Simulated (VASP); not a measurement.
# Si (Fd-3m) in VASP: single point with PBE

Aim: the single point of Si with PBE.

Everything below comes from runs of VASP 6.6.1. Logs are shortened: lines on timing, memory, paths and dates and some standing lists are left out, and cuts for length are marked.

## 1. The cell of the first run

Symmetry: Fd-3m, No. 227, cubic system. The conventional cell has a = 5.470 Å, b = 5.470 Å, c = 5.470 Å, α = 90.00°, β = 90.00°, γ = 90.00°. Within 3.1 Å of Si (site symmetry -43m) lie 4 Si at 2.37 Å.

## 2. Single point, PBE

File INCAR:

```
SYSTEM = Si
  PREC = Accurate
  ENCUT = 500
  EDIFF = 1E-6
  ISMEAR = -1
  SIGMA = 0.01
  LREAL = .FALSE.
  LASPH = .TRUE.
  NELM = 120
  ALGO = Normal
  ISIF = 2
  LWAVE = .FALSE.
  LCHARG = .FALSE.
  GGA = PE
  NBANDS = 46
  GGA_COMPAT = .FALSE.
```

File KPOINTS:

```
Automatic mesh
0
G
  2 2 2
  0 0 0
```

File POSCAR:

```
Si
1.0
    0.0000000000      5.4700937624     -5.4700937624
    5.4700937624      5.4700937624      0.0000000000
    5.4700937624      0.0000000000     -5.4700937624
Si
16
Direct
    0.1250000000      0.1250000000      0.1250000000
    0.1250000000      0.6250000000      0.1250000000
    0.6250000000      0.1250000000      0.1250000000
    0.6250000000      0.6250000000      0.1250000000
    0.1250000000      0.1250000000      0.6250000000
    0.1250000000      0.6250000000      0.6250000000
    0.6250000000      0.1250000000      0.6250000000
    0.6250000000      0.6250000000      0.6250000000
    0.2500000000      0.7500000000      0.2500000000
    0.2500000000      0.2500000000      0.2500000000
    0.7500000000      0.7500000000      0.2500000000
    0.7500000000      0.2500000000      0.2500000000
    0.2500000000      0.7500000000      0.7500000000
    0.2500000000      0.2500000000      0.7500000000
    0.7500000000      0.7500000000      0.7500000000
    0.7500000000      0.2500000000      0.7500000000
```

Potentials or basis: VASP PAW PBE potentials, release 64 (Si).

Run with:

```console
$ cat potpaw_PBE.64/Si/POTCAR > POTCAR
$ mpirun -np 1 vasp_std > vasp.out
```

OUTCAR:

```text
SYSTEM = Si
   PREC = Accurate
   ENCUT = 500
   EDIFF = 1E-6
   ISMEAR = -1
   LREAL = .FALSE.
   LASPH = .TRUE.
   NELM = 120
   ISIF = 2
   GGA = PE

 ion  position               nearest neighbor table
   1  0.125  0.125  0.125-   9 2.37  12 2.37  14 2.37  10 2.37
   2  0.125  0.625  0.125-  10 2.37  11 2.37  13 2.37   9 2.37
   3  0.625  0.125  0.125-  10 2.37  11 2.37  16 2.37  12 2.37
   4  0.625  0.625  0.125-   9 2.37  12 2.37  15 2.37  11 2.37
   5  0.125  0.125  0.625-  10 2.37  13 2.37  16 2.37  14 2.37
   6  0.125  0.625  0.625-   9 2.37  14 2.37  15 2.37  13 2.37
[... 8 lines left out ...]
  15  0.750  0.750  0.750-   4 2.37   6 2.37   7 2.37   8 2.37
  16  0.750  0.250  0.750-   3 2.37   5 2.37   8 2.37   7 2.37
[... 6 lines left out ...]
 A1 = (   0.0000000000,   5.4700937624,  -5.4700937624)
 A2 = (   5.4700937624,   5.4700937624,   0.0000000000)
 A3 = (   5.4700937624,   0.0000000000,  -5.4700937624)

Analysis of symmetry for initial positions (statically):
=====================================================================
 Subroutine PRICEL returns following result:

  LATTYP: Found a face centered cubic cell.
 ALAT       =     5.4700937624

  Lattice vectors:

 A1 = (   0.0000000000,   2.7350468812,  -2.7350468812)
 A2 = (   2.7350468812,   2.7350468812,   0.0000000000)
 A3 = (   2.7350468812,   0.0000000000,  -2.7350468812)

   8 primitive cells build up your supercell.

 Routine SETGRP: Setting up the symmetry group for a
 face centered cubic supercell.

 Subroutine GETGRP returns: Found 48 space group operations
 (whereof 24 operations were pure point group operations)
 out of a pool of 48 trial point group operations.

The static configuration has the point symmetry T_d .
 The point group associated with its full space group is O_h .

Analysis of symmetry for dynamics (positions and initial velocities):
=====================================================================
 Subroutine PRICEL returns following result:

  LATTYP: Found a face centered cubic cell.
 ALAT       =     5.4700937624

  Lattice vectors:

 A1 = (   0.0000000000,   2.7350468812,  -2.7350468812)
 A2 = (   2.7350468812,   2.7350468812,   0.0000000000)
 A3 = (   2.7350468812,   0.0000000000,  -2.7350468812)

   8 primitive cells build up your supercell.

 Routine SETGRP: Setting up the symmetry group for a
 face centered cubic supercell.

 Subroutine GETGRP returns: Found 48 space group operations
[... 83 lines left out ...]
   LREAL  =      F    real-space projection
   EDIFFG = 0.1E-04   stopping-criterion for IOM
   NSW    =      0    number of steps for IOM
   IBRION =     -1    ionic relax: 0-MD 1-quasi-New 2-CG
   NFREE  =      0    steps in history (QN), initial steepest desc. (CG)
   ISIF   =      2    stress and relaxation
   ISYM   =      2    0-nonsym 1-usesym 2-fastsym
   POTIM  = 0.5000    time-step for ionic-motion
   TEBEG  =    0.0;   TEEND  =   0.0 temperature during run
   PSTRESS=    0.0 pullay stress
   NELECT =      64.0000    total number of electrons
   NUPDOWN=      -1.0000    fix difference up-down
   EMIN   =  10.00;   EMAX   =-10.00  energy-range for DOS
   EFERMI =   0.00;   METHOD = LEGACY
   ISMEAR =    -1;   SIGMA  =   0.01  broadening in eV -4-tet -1-fermi 0-gaus
   EFERMI_NEDOS =   21; number of points for ismear=-14 and -15
   IALGO  =     38    algorithm
   IMIX   =      4    mixing-type and parameters
     AMIX     =   0.40;   BMIX     =  1.00
     AMIX_MAG =   1.60;   BMIX_MAG =  1.00
  volume/ion in A,a.u.               =      20.46       138.07
  Fermi-wavevector in a.u.,A,eV,Ry     =   0.950160  1.795542 12.283393  0.902804
  Thomas-Fermi vector in A             =   2.078511
   LORBIT       =      0    0 simple, 1 ext, 2 COOP (PROOUT), +10 PAW based schemes
   GGA     = PE    functional components
   LHFCALC =     F    Hartree Fock is set to
   AEXX    =    0.0000 exact exchange contribution
   IVDW    =     0    specifies the selected vdW correction
   LEPSILON=     F    determine dielectric tensor
   LRPA    =     F    only Hartree local field effects (RPA)
 non-spin polarized calculation
  energy-cutoff  :      500.00
  volume of cell :      327.35
 maximum number of plane-waves:      8363
   NGX = 29   NGY = 29   NGZ = 29

 number of electron      64.0000000 magnetization

 Free energy of the ion-electron system (eV)
  ---------------------------------------------------
  ext. energy  EPLUGINS =         0.00000000
  ---------------------------------------------------
  free energy    TOTEN  =       -85.32213134 eV

  energy without entropy =      -85.32213134  energy(sigma->0) =      -85.32213134

 E-fermi :   5.9354     XC(G=0):  -9.2975

 val. band max:        5.6521594170   @ k =   0.0000   0.0000   0.0000
 cond. band min:       6.3884790709   @ k =   0.0000   0.0000   0.0000
 fundamental gap:      0.7363196539
 Fermi energy:         5.9354425773

 k-point     1 :       0.0000    0.0000    0.0000
  band No.  band energies     occupation
      1      -6.1657      2.00000
      2      -3.8859      2.00000
      3      -3.8859      2.00000
      4      -3.8859      2.00000
      5      -3.8859      2.00000
      6      -2.0966      2.00000
[... 130 lines left out ...]
     43       9.9120      0.00000
     44       9.9120      0.00000
 [bands above 44 left out]

------------------------ aborting loop because EDIFF is reached ----------------------------------------

  FORCE on cell =-STRESS in cart. coord.  units (eV):
  Direction    XX          YY          ZZ          XY          YZ          ZX
  --------------------------------------------------------------------------------------
  -------------------------------------------------------------------------------------
  Total        1.0200576      1.0200576      1.0200576     -0.0000000      0.0000000     -0.0000000
  in kB        4.9925335      4.9925335      4.9925335     -0.0000000      0.0000000     -0.0000000
  external PRESSURE =       4.9925335 kB  Pullay stress =       0.0000000 kB

 VOLUME and BASIS-vectors are now :
 -----------------------------------------------------------------------------
  energy-cutoff  :      500.00
  volume of cell :      327.35
      direct lattice vectors                 reciprocal lattice vectors
     0.000000000  5.470093762 -5.470093762    -0.091406111  0.091406111 -0.091406111
     5.470093762  5.470093762  0.000000000     0.091406111  0.091406111  0.091406111
     5.470093762  0.000000000 -5.470093762     0.091406111 -0.091406111 -0.091406111

 POSITION                                       TOTAL-FORCE (eV/Angst)
 -----------------------------------------------------------------------------------
      1.36752      1.36752     -1.36752         0.000000      0.000000      0.000000
      4.10257      4.10257     -1.36752        -0.000000      0.000000      0.000000
      1.36752      4.10257     -4.10257        -0.000000     -0.000000      0.000000
      4.10257      6.83762     -4.10257        -0.000000      0.000000      0.000000
      4.10257      1.36752     -4.10257        -0.000000      0.000000     -0.000000
      6.83762      4.10257     -4.10257        -0.000000     -0.000000      0.000000
[... 8 lines left out ...]
      8.20514      8.20514     -8.20514        -0.000000     -0.000000     -0.000000
      5.47009      5.47009     -8.20514         0.000000     -0.000000     -0.000000
 -----------------------------------------------------------------------------------
    total drift:                               -0.000000     -0.000000     -0.000000

  FREE ENERGIE OF THE ION-ELECTRON SYSTEM (eV)
  ---------------------------------------------------
  free  energy   TOTEN  =       -85.3221313411 eV

  energy  without entropy=      -85.3221313411  energy(sigma->0) =      -85.32213134
```

OSZICAR:

```text
N       E                     dE             d eps       ncg     rms          rms(c)
DAV:   1     0.150424454308E+03    0.15042E+03   -0.23892E+04   276   0.112E+03
DAV:   2    -0.727950049396E+02   -0.22322E+03   -0.20623E+03   340   0.160E+02
DAV:   3    -0.865763627555E+02   -0.13781E+02   -0.13459E+02   376   0.357E+01
DAV:   4    -0.868293839511E+02   -0.25302E+00   -0.25238E+00   336   0.592E+00
DAV:   5    -0.868352145289E+02   -0.58306E-02   -0.58280E-02   332   0.906E-01    0.137E+01
DAV:   6    -0.857873537217E+02    0.10479E+01   -0.53864E-01   320   0.213E+00    0.841E+00
DAV:   7    -0.853070915453E+02    0.48026E+00   -0.11827E+00   288   0.330E+00    0.505E-01
DAV:   8    -0.853193574368E+02   -0.12266E-01   -0.63964E-02   312   0.824E-01    0.181E-01
DAV:   9    -0.853214908314E+02   -0.21334E-02   -0.29630E-03   336   0.209E-01    0.166E-01
DAV:  10    -0.853221243482E+02   -0.63352E-03   -0.13702E-03   300   0.126E-01    0.754E-02
DAV:  11    -0.853221294161E+02   -0.50680E-05   -0.34428E-05   320   0.215E-02    0.526E-03
DAV:  12    -0.853221330147E+02   -0.35985E-05   -0.41750E-06   308   0.787E-03    0.635E-03
DAV:  13    -0.853221314154E+02    0.15993E-05   -0.89140E-07   216   0.284E-03    0.274E-04
DAV:  14    -0.853221313411E+02    0.74274E-07   -0.59436E-08   174   0.964E-04
   1 F= -.85322131E+02 E0= -.85322131E+02  d E =-.109503E-12
```

Wall time 80 s (1 thread of Intel Xeon (Emerald Rapids), shared host); peak memory 0.4 GiB.

Results:

```
Free energy            : -85.3221 eV
Pressure               : 0.5 GPa
Band gap on the k mesh : 0.74 eV
```

Levels at points of the mesh, in eV from the valence-band top:
| k point | band 30 | band 31 | band 32 | band 33 | band 34 | band 35 |
| --- | --- | --- | --- | --- | --- | --- |
| (0.00, 0.00, 0.00) | 0.00 | 0.00 | 0.00 | 0.74 | 0.74 | 0.74 |
| (0.50, 0.00, 0.00) | -0.75 | -0.75 | -0.75 | 1.53 | 1.53 | 1.53 |
| (0.50, 0.50, 0.00) | -1.31 | -1.31 | -1.31 | 1.14 | 1.14 | 2.42 |

Caveat: the k points lie up to 0.50 Å⁻¹ apart. A k mesh can miss the band edges.
